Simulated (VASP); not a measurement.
# Na3SF (Pm-3m) in VASP: further runs

Na3SF is run at these levels: PBE; tasks: single point.

Program: VASP 6.6.1. These are calculated values, not measurements. Logs are shortened: lines on timing, memory, paths and dates and some standing lists are left out, and cuts for length are marked.

### 1 The cell of the first run

It takes space group Pm-3m (No. 221, cubic). The conventional cell has a = 4.457 Å, b = 4.457 Å, c = 4.457 Å, α = 90.00°, β = 90.00°, γ = 90.00°. Na (site symmetry 4/mmm) has 2 F at 2.23 Å within 2.9 Å. S (site symmetry m-3m) has 12 Na at 3.15 Å and 8 F at 3.86 Å within 4.1 Å. Within 2.9 Å of F (site symmetry m-3m) lie 6 Na at 2.23 Å.

### 2 Single point, PBE

INCAR reads:

```
SYSTEM = Na3SF
ALGO = Normal
EDIFF = 1E-6
ENCUT = 600
GGA = PE
GGA_COMPAT = .FALSE.
ISIF = 2
ISMEAR = 0
LASPH = .TRUE.
LCHARG = .TRUE.
LELF = .TRUE.
LREAL = .FALSE.
LVHAR = .TRUE.
LWAVE = .FALSE.
NBANDS = 25
NELM = 120
PREC = Accurate
SIGMA = 0.1
```

KPOINTS reads:

```
k-points
0
G
  4 4 4
  0 0 0
```

POSCAR reads:

```
Na3SF
1.0
    4.4570492382      0.0000000000      0.0000000000
    0.0000000000      4.4570492382      0.0000000000
    0.0000000000      0.0000000000      4.4570492382
Na S F
3 1 1
Direct
    0.0000000000      0.5000000000      0.5000000000
    0.5000000000      0.5000000000      0.0000000000
    0.5000000000      0.0000000000      0.5000000000
    0.0000000000      0.0000000000      0.0000000000
    0.5000000000      0.5000000000      0.5000000000
```

Potentials or basis: VASP PAW PBE potentials, release 64 (Na_pv, S, F).

Started as:

```bash
cat potpaw_PBE.64/Na_pv/POTCAR potpaw_PBE.64/S/POTCAR potpaw_PBE.64/F/POTCAR > POTCAR
mpirun -np 1 vasp_std > vasp.out
```

OUTCAR:

```text
SYSTEM = Na3SF
   EDIFF = 1E-6
   ENCUT = 600
   GGA = PE
   ISIF = 2
   ISMEAR = 0
   LASPH = .TRUE.
   LREAL = .FALSE.
   NELM = 120
   PREC = Accurate

 ion  position               nearest neighbor table
   1  0.000  0.500  0.500-   5 2.23   5 2.23
   2  0.500  0.500  0.000-   5 2.23   5 2.23
   3  0.500  0.000  0.500-   5 2.23   5 2.23
   4  0.000  0.000  0.000-
   5  0.500  0.500  0.500-   1 2.23   2 2.23   3 2.23   2 2.23   3 2.23   1 2.23

  LATTYP: Found a simple cubic cell.
 ALAT       =     4.4570492382

  Lattice vectors:

 A1 = (   4.4570492382,   0.0000000000,   0.0000000000)
 A2 = (   0.0000000000,   4.4570492382,   0.0000000000)
 A3 = (   0.0000000000,   0.0000000000,   4.4570492382)

Analysis of symmetry for initial positions (statically):
=====================================================================
 Subroutine PRICEL returns:
 Original cell was already a primitive cell.

 Routine SETGRP: Setting up the symmetry group for a
 simple cubic supercell.

 Subroutine GETGRP returns: Found 48 space group operations
 (whereof 48 operations were pure point group operations)
 out of a pool of 48 trial point group operations.

The static configuration has the point symmetry O_h .

Analysis of symmetry for dynamics (positions and initial velocities):
=====================================================================
 Subroutine PRICEL returns:
 Original cell was already a primitive cell.

 Routine SETGRP: Setting up the symmetry group for a
 simple cubic supercell.

 Subroutine GETGRP returns: Found 48 space group operations
 (whereof 48 operations were pure point group operations)
 out of a pool of 48 trial point group operations.

The dynamic configuration has the point symmetry O_h .

 Subroutine INISYM returns: Found 48 space group operations
 (whereof 48 operations are pure point group operations),
 and found     1 'primitive' translations

----------------------------------------------------------------------------------------

                                     Primitive cell

  volume of cell :      88.5406

  direct lattice vectors                    reciprocal lattice vectors
     4.457049238  0.000000000  0.000000000     0.224363687  0.000000000  0.000000000
     0.000000000  4.457049238  0.000000000     0.000000000  0.224363687  0.000000000
     0.000000000  0.000000000  4.457049238     0.000000000  0.000000000  0.224363687

  length of vectors
     4.457049238  4.457049238  4.457049238     0.224363687  0.224363687  0.224363687

  position of ions in fractional coordinates (direct lattice)
     0.000000000  0.500000000  0.500000000
     0.500000000  0.500000000  0.000000000
     0.500000000  0.000000000  0.500000000
     0.000000000  0.000000000  0.000000000
     0.500000000  0.500000000  0.500000000

  ion indices of the primitive-cell ions
   primitive index   ion index
                 1           1
                 2           2
                 3           3
                 4           4
                 5           5

----------------------------------------------------------------------------------------

 KPOINTS: k-points

Automatic generation of k-mesh.
 Grid dimensions read from file:
 generate k-points for:    4    4    4

 Generating k-lattice:

  Cartesian coordinates                     Fractional coordinates (reciprocal lattice)
     0.056090922  0.000000000  0.000000000     0.250000000  0.000000000  0.000000000
     0.000000000  0.056090922  0.000000000     0.000000000  0.250000000  0.000000000
     0.000000000  0.000000000  0.056090922     0.000000000  0.000000000  0.250000000

  Length of vectors
     0.056090922  0.056090922  0.056090922

  Shift w.r.t. Gamma in fractional coordinates (k-lattice)
     0.000000000  0.000000000  0.000000000

 Subroutine IBZKPT returns following result:
 ===========================================

 Found     10 irreducible k-points:

 Following reciprocal coordinates:
            Coordinates               Weight
  0.000000  0.000000  0.000000      1.000000
[... 48 lines left out ...]
  band No.  band energies     occupation
      1     -21.9066      2.00000
      2     -21.7572      2.00000
      3     -21.7572      2.00000
      4     -21.7572      2.00000
      5     -21.6680      2.00000
      6     -21.6680      2.00000
[... 17 lines left out ...]
     24      11.1312      0.00000
     25      11.1312      0.00000

 k-point     2 :       0.2500    0.0000    0.0000
  band No.  band energies     occupation
      1     -22.2261      2.00000
      2     -21.7465      2.00000
      3     -21.7465      2.00000
      4     -21.6970      2.00000
      5     -21.6718      2.00000
      6     -21.6718      2.00000
[... 17 lines left out ...]
     24      11.1649      0.00000
     25      11.5773      0.00000

 k-point     3 :       0.5000    0.0000    0.0000
  band No.  band energies     occupation
      1     -22.3842      2.00000
      2     -21.7323      2.00000
      3     -21.7323      2.00000
      4     -21.6968      2.00000
      5     -21.6794      2.00000
      6     -21.6794      2.00000
[... 17 lines left out ...]
     24      11.5600      0.00000
     25      11.5600      0.00000

 k-point     4 :       0.2500    0.2500    0.0000
  band No.  band energies     occupation
      1     -22.3980      2.00000
      2     -21.7350      2.00000
      3     -21.7119      2.00000
      4     -21.7116      2.00000
      5     -21.6793      2.00000
      6     -21.6735      2.00000
[... 17 lines left out ...]
     24      10.8167      0.00000
     25      11.4472      0.00000
[... 85 lines left out ...]
 k-point     8 :       0.5000    0.2500    0.2500
  band No.  band energies     occupation
      1     -22.6392      2.00000
      2     -21.7236      2.00000
      3     -21.7162      2.00000
      4     -21.7114      2.00000
      5     -21.6785      2.00000
      6     -21.6467      2.00000
[... 17 lines left out ...]
     24      11.4754      0.00000
     25      12.8337      0.00000

 k-point     9 :       0.5000    0.5000    0.2500
  band No.  band energies     occupation
      1     -22.7360      2.00000
      2     -21.7360      2.00000
      3     -21.7192      2.00000
      4     -21.7192      2.00000
      5     -21.6493      2.00000
      6     -21.6437      2.00000
[... 17 lines left out ...]
     24      10.5645      0.00000
     25      13.2842      0.00000

 k-point    10 :       0.5000    0.5000    0.5000
  band No.  band energies     occupation
      1     -22.8250      2.00000
      2     -21.7353      2.00000
      3     -21.7353      2.00000
      4     -21.7353      2.00000
      5     -21.6286      2.00000
      6     -21.6286      2.00000
[... 17 lines left out ...]
     24      10.0671      0.00000
     25      12.7885      0.00000

------------------------ aborting loop because EDIFF is reached ----------------------------------------

  FORCE on cell =-STRESS in cart. coord.  units (eV):
  Direction    XX          YY          ZZ          XY          YZ          ZX
  --------------------------------------------------------------------------------------
  -------------------------------------------------------------------------------------
  Total       -0.0685773     -0.0685773     -0.0685773      0.0000000     -0.0000000      0.0000000
  in kB       -1.2409334     -1.2409334     -1.2409334      0.0000000     -0.0000000      0.0000000
  external PRESSURE =      -1.2409334 kB  Pullay stress =       0.0000000 kB

 VOLUME and BASIS-vectors are now :
 -----------------------------------------------------------------------------
  energy-cutoff  :      600.00
  volume of cell :       88.54
      direct lattice vectors                 reciprocal lattice vectors
     4.457049238  0.000000000  0.000000000     0.224363687  0.000000000  0.000000000
     0.000000000  4.457049238  0.000000000     0.000000000  0.224363687  0.000000000
     0.000000000  0.000000000  4.457049238     0.000000000  0.000000000  0.224363687

 POSITION                                       TOTAL-FORCE (eV/Angst)
 -----------------------------------------------------------------------------------
      0.00000      2.22852      2.22852         0.000000      0.000000      0.000000
      2.22852      2.22852      0.00000         0.000000      0.000000      0.000000
      2.22852      0.00000      2.22852         0.000000      0.000000      0.000000
      0.00000      0.00000      0.00000         0.000000      0.000000      0.000000
      2.22852      2.22852      2.22852         0.000000      0.000000      0.000000
 -----------------------------------------------------------------------------------
    total drift:                                0.000000      0.000000      0.000000

  FREE ENERGIE OF THE ION-ELECTRON SYSTEM (eV)
  ---------------------------------------------------
  free  energy   TOTEN  =       -18.2119444323 eV

  energy  without entropy=      -18.2119444323  energy(sigma->0) =      -18.21194443
```

Wall time 60 s (1 thread of Intel Xeon (Emerald Rapids), shared host); peak memory 0.21 GiB.

Results:

```yaml
Free_energy: -18.2119 eV
Pressure: -0.1 GPa
Band_gap_on_the_k_mesh: 2.33 eV (least direct gap 2.47 eV)
```

### 3 Single point, PBE (19.42 Å³/atom)

This run uses another cell than the first one, of 19.42 Å³/atom.

INCAR reads:

```
PREC     = Accurate       # precision mode
ENCUT    = 600            # plane-wave cutoff, eV
EDIFF    = 1E-6           # SCF threshold, eV
ISMEAR   = 0              # smearing method
SIGMA    = 0.02           # smearing width, eV
LREAL    = F              # projectors in reciprocal space
LASPH    = T              # aspherical terms in the spheres
NELM     = 120            # most SCF steps
ALGO     = Normal         # electronic algorithm
ISIF     = 2              # what is computed and relaxed
LWAVE    = F              # write WAVECAR
LCHARG   = T              # write CHGCAR
GGA      = PE             # functional
LELF     = T              # ELF
LVHAR    = T            
NBANDS   = 25             # bands
GGA_COMPAT= F
```

KPOINTS reads:

```
regular mesh
0
Gamma
  6 6 6
```

POSCAR, as its differences from that of step 2:

```diff
@@ -2,5 +2,5 @@
 1.0
-    4.4570492382      0.0000000000      0.0000000000
-    0.0000000000      4.4570492382      0.0000000000
-    0.0000000000      0.0000000000      4.4570492382
+    4.5964926830      0.0000000000      0.0000000000
+    0.0000000000      4.5964926830      0.0000000000
+    0.0000000000      0.0000000000      4.5964926830
 Na S F
```

Potentials or basis: VASP PAW PBE potentials, release 64 (Na_pv, S, F).

Started as:

```bash
cat potpaw_PBE.64/Na_pv/POTCAR potpaw_PBE.64/S/POTCAR potpaw_PBE.64/F/POTCAR > POTCAR
mpirun -np 1 vasp_std > vasp.out
```

It took 92 s on 1 thread of Intel Xeon (Emerald Rapids), shared host; peak memory 0.25 GiB.

Results (log left out):

* Free energy: -18.1378 eV
* Pressure: -2.8 GPa
* Band gap on the k mesh: 1.93 eV (least direct gap 2.07 eV)

Levels at points of the mesh, in eV from the valence-band top:
```tsv
k point	band 15	band 16	band 17	band 18	band 19	band 20
(0.00, 0.00, 0.00)	-0.14	-0.14	-0.14	1.93	5.36	5.36
(0.50, 0.00, 0.00)	-1.52	-0.11	-0.11	3.90	5.54	6.11
(0.50, 0.50, 0.00)	-1.03	-1.03	0.00	4.10	5.06	7.22
(0.50, 0.50, 0.50)	-0.93	-0.93	-0.93	5.29	5.29	5.29
```

A k mesh can miss the band edges.

### 4 Single point, PBE (16.60 Å³/atom)

This run uses another cell than the first one, of 16.60 Å³/atom.

INCAR reads:

```
SYSTEM = Na3SF
PREC = Accurate ; ENCUT = 600
EDIFF = 1E-6 ; ISMEAR = 0
SIGMA = 0.02 ; LREAL = .False.
LASPH = .True. ; NELM = 120
ALGO = Normal ; ISIF = 2
LWAVE = .False. ; LCHARG = .False.
GGA = PE ; NBANDS = 25
GGA_COMPAT = .False.
```

KPOINTS reads:

```
Automatic mesh
0
Gamma
  6 6 6
  0 0 0
```

POSCAR, as its differences from that of step 3:

```diff
@@ -2,5 +2,5 @@
 1.0
-    4.5964926830      0.0000000000      0.0000000000
-    0.0000000000      4.5964926830      0.0000000000
-    0.0000000000      0.0000000000      4.5964926830
+    4.3618590668      0.0000000000      0.0000000000
+    0.0000000000      4.3618590668      0.0000000000
+    0.0000000000      0.0000000000      4.3618590668
 Na S F
```

Started as:

```bash
cat potpaw_PBE.64/Na_pv/POTCAR potpaw_PBE.64/S/POTCAR potpaw_PBE.64/F/POTCAR > POTCAR
mpirun -np 1 vasp_std > vasp.out
```

Wall time 77 s (1 thread of Intel Xeon 8481C, shared host); peak memory 0.21 GiB.

The run converged. Its results:

| Quantity | Value |
| --- | --- |
| Free energy | -18.1741 eV |
| Pressure | 2.5 GPa |
| Band gap on the k mesh | 2.66 eV (least direct gap 2.80 eV) |

Levels at points of the mesh, in eV from the valence-band top:
| k point | band 13 | band 14 | band 15 | band 16 | band 17 | band 18 | band 19 | band 20 | band 21 | band 22 |
| --- | --- | --- | --- | --- | --- | --- | --- | --- | --- | --- |
| (0.00, 0.00, 0.00) | -4.62 | -4.62 | -0.13 | -0.13 | -0.13 | 2.66 | 5.62 | 5.62 | 9.79 | 9.79 |
| (0.50, 0.00, 0.00) | -4.60 | -4.60 | -1.77 | -0.12 | -0.12 | 4.63 | 6.35 | 6.72 | 8.12 | 8.12 |
| (0.50, 0.50, 0.00) | -4.98 | -4.60 | -1.20 | -1.20 | 0.00 | 4.66 | 5.62 | 8.01 | 8.01 | 8.49 |
| (0.50, 0.50, 0.50) | -4.92 | -4.92 | -1.11 | -1.11 | -1.11 | 5.85 | 5.85 | 5.85 | 8.56 | 9.44 |

A k mesh can miss the band edges.

### 5 Single point, PBE (18.19 Å³/atom)

This run uses another cell than the first one, of 18.19 Å³/atom.

INCAR reads:

```
  ALGO = Normal
  EDIFF = 1E-6
  ENCUT = 600
  GGA = PE
  GGA_COMPAT = False
  ISIF = 2
  ISMEAR = 0
  LASPH = True
  LCHARG = False
  LREAL = False
  LWAVE = False
  NBANDS = 25
  NELM = 120
  PREC = Accurate
  SIGMA = 0.02
```

KPOINTS reads:

```
k-points
0
Gamma
  6 6 6
```

POSCAR, as its differences from that of step 4:

```diff
@@ -2,5 +2,5 @@
 1.0
-    4.3618590668      0.0000000000      0.0000000000
-    0.0000000000      4.3618590668      0.0000000000
-    0.0000000000      0.0000000000      4.3618590668
+    4.4968467395      0.0000000000      0.0000000000
+    0.0000000000      4.4968467395      0.0000000000
+    0.0000000000      0.0000000000      4.4968467395
 Na S F
```

Started as:

```bash
cat potpaw_PBE.64/Na_pv/POTCAR potpaw_PBE.64/S/POTCAR potpaw_PBE.64/F/POTCAR > POTCAR
mpirun -np 1 vasp_std > vasp.out
```

Wall time 32 s (1 thread of Intel Xeon 8481C, shared host); peak memory 0.22 GiB.

It converged, with:

```
Free energy            : -18.2101 eV
Pressure               : -1.0 GPa
Band gap on the k mesh : 2.22 eV (least direct gap 2.35 eV)
```

Levels at points of the mesh, in eV from the valence-band top:
```csv
k point,band 15,band 16,band 17,band 18,band 19,band 20
"(0.00, 0.00, 0.00)",-0.14,-0.14,-0.14,2.22,5.48,5.48
"(0.50, 0.00, 0.00)",-1.62,-0.11,-0.11,4.19,6.01,6.21
"(0.50, 0.50, 0.00)",-1.10,-1.10,0.00,4.33,5.29,7.73
"(0.50, 0.50, 0.50)",-1.01,-1.01,-1.01,5.52,5.52,5.52
```

A k mesh can miss the band edges.

### 6 Single point, PBE

This run uses another cell than the first one, of 17.66 Å³/atom.

INCAR reads:

```
PREC = Accurate
ENCUT = 600
EDIFF = 1E-6
ISMEAR = 0
SIGMA = 0.02
LREAL = F
LASPH = T
NELM = 120
ALGO = Normal
ISIF = 2
LWAVE = F
LCHARG = T
GGA = PE
LELF = T
LVHAR = T
NBANDS = 25
GGA_COMPAT = F
```

KPOINTS reads:

```
regular mesh
0
Gamma
  6 6 6
```

POSCAR, as its differences from that of step 5:

```diff
@@ -2,5 +2,5 @@
 1.0
-    4.4968467395      0.0000000000      0.0000000000
-    0.0000000000      4.4968467395      0.0000000000
-    0.0000000000      0.0000000000      4.4968467395
+    4.4527702082      0.0000000000      0.0000000000
+    0.0000000000      4.4527702082      0.0000000000
+    0.0000000000      0.0000000000      4.4527702082
 Na S F
```

Potentials or basis: VASP PAW PBE potentials, release 64 (Na_pv, S, F).

Started as:

```bash
cat potpaw_PBE.64/Na_pv/POTCAR potpaw_PBE.64/S/POTCAR potpaw_PBE.64/F/POTCAR > POTCAR
mpirun -np 1 vasp_std > vasp.out
```

It took 63 s on 1 thread of Intel Xeon 8481C, shared host; peak memory 0.22 GiB.

The run converged. Its results:

```
Free energy            : -18.2173 eV
Pressure               : 0.0 GPa
Band gap on the k mesh : 2.35 eV (least direct gap 2.49 eV)
```

Levels at points of the mesh, in eV from the valence-band top:
```
           k point  band 15  band 16  band 17  band 18  band 19  band 20
(0.00, 0.00, 0.00)    -0.14    -0.14    -0.14     2.35     5.52     5.52
(0.50, 0.00, 0.00)    -1.67    -0.12    -0.12     4.33     6.23     6.26
(0.50, 0.50, 0.00)    -1.13    -1.13     0.00     4.44     5.39     7.82
(0.50, 0.50, 0.50)    -1.04    -1.04    -1.04     5.63     5.63     5.63
```

### 7 Single point, PBE (16.07 Å³/atom)

This run uses another cell than the first one, of 16.07 Å³/atom.

INCAR, as its differences from that of step 6:

```diff
@@ -11,6 +11,4 @@
 LWAVE = F
-LCHARG = T
+LCHARG = F
 GGA = PE
-LELF = T
-LVHAR = T
 NBANDS = 25
```

KPOINTS is that of step 6.

POSCAR, as its differences from that of step 6:

```diff
@@ -2,5 +2,5 @@
 1.0
-    4.4527702082      0.0000000000      0.0000000000
-    0.0000000000      4.4527702082      0.0000000000
-    0.0000000000      0.0000000000      4.4527702082
+    4.3149537211      0.0000000000      0.0000000000
+    0.0000000000      4.3149537211      0.0000000000
+    0.0000000000      0.0000000000      4.3149537211
 Na S F
```

Started as:

```bash
cat potpaw_PBE.64/Na_pv/POTCAR potpaw_PBE.64/S/POTCAR potpaw_PBE.64/F/POTCAR > POTCAR
mpirun -np 1 vasp_std > vasp.out
```

It took 20 s on 1 thread of Intel Xeon 8481C, shared host; peak memory 0.22 GiB.

It converged, with:

- Free energy: -18.1167 eV
- Pressure: 4.2 GPa
- Band gap on the k mesh: 2.84 eV (least direct gap 2.97 eV)

Levels at points of the mesh, in eV from the valence-band top:
| k point | band 14 | band 15 | band 16 | band 17 | band 18 | band 19 | band 20 | band 21 |
| --- | --- | --- | --- | --- | --- | --- | --- | --- |
| (0.00, 0.00, 0.00) | -4.65 | -0.13 | -0.13 | -0.13 | 2.84 | 5.66 | 5.66 | 9.87 |
| (0.50, 0.00, 0.00) | -4.63 | -1.83 | -0.12 | -0.12 | 4.80 | 6.39 | 6.99 | 8.25 |
| (0.50, 0.50, 0.00) | -4.64 | -1.23 | -1.23 | 0.00 | 4.79 | 5.74 | 8.11 | 8.11 |
| (0.50, 0.50, 0.50) | -4.98 | -1.15 | -1.15 | -1.15 | 5.96 | 5.96 | 5.96 | 8.82 |

Caveat: the cell stands under pressure.

### 8 Overview

| cell | k mesh | smearing | gap on the mesh (eV) | pressure (GPa) |
| --- | --- | --- | --- | --- |
| a = 4.457 Å, 5 atoms | 4 × 4 × 4 | gaussian 0.1 eV | 2.33 | -0.1 |
| a = 4.596 Å, 5 atoms | 6 × 6 × 6 | gaussian 0.02 eV | 1.93 | -2.8 |
| a = 4.362 Å, 5 atoms | 6 × 6 × 6 | gaussian 0.02 eV | 2.66 | 2.5 |
| a = 4.497 Å, 5 atoms | 6 × 6 × 6 | gaussian 0.02 eV | 2.22 | -1.0 |
| a = 4.453 Å, 5 atoms | 6 × 6 × 6 | gaussian 0.02 eV | 2.35 | 0.0 |
| a = 4.315 Å, 5 atoms | 6 × 6 × 6 | gaussian 0.02 eV | 2.84 | 4.2 |

Alike in all rows: task single point; level PBE; potentials or basis VASP PAW PBE potentials, release 64 (Na_pv, S, F); no spin polarisation; cutoff (eV) 600.

Caveats: the cell stands under pressure (at least some runs).

Total energies depend on the potentials used, so only differences within one code and one set of settings carry meaning.
